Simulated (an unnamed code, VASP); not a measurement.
## Nb: VASP beside the unnamed code

```
Nb
1.0
     0.00000    2.11500    1.94580
     2.11500    0.00000    1.94580
     2.11500    2.11500    0.00000
Nb
1
Direct
  0.00000 0.00000 0.00000
```

Change from the starting cell: strain +0.000 along x and y, -0.080 along z, atoms carried along.

Alike in both runs: task single point; functional PBEsol; k mesh 20 × 20 × 20; occupations gaussian, width 0.15 eV; no spin polarisation.

|  | VASP | unnamed code |
| --- | --- | --- |
| version | VASP 6.6.1 | unnamed code |
| potentials or method | VASP PAW PBE potentials, release 64 (Nb_sv) | scalar-relativistic, plane waves, PAW |
| plane-wave cutoff (eV) | 520 | 420 |
| valence electrons in the cell | 13 | 13 |

|  | VASP | unnamed code | unnamed code less VASP |
| --- | --- | --- | --- |
| gap on the k mesh at the Fermi level (eV) | none | none | - |
| pressure (GPa) | 6.0 | 6.3 | +0.28 |
| traceless stress, the component that is largest in VASP (GPa) | -14.06 | -14.13 | -0.074 |

VASP's potentials were made for PBE, not for PBEsol. A gap of «none» marks a metal or a gap that the smearing closes.

Cost of the runs:

- unnamed code: 3.7 s of wall time on 1 thread (processor not recorded), started by `dft run input.yaml --threads 1 --pin off --max-ram 1228MiB --backend cpu --events-out ev --progress --plain --runs-dir out`.

Each time is that of a single run on a host shared with other jobs, which can slow it. A time includes anything else that the run computed. The unnamed code was a development build. These times show the scale of the cost.
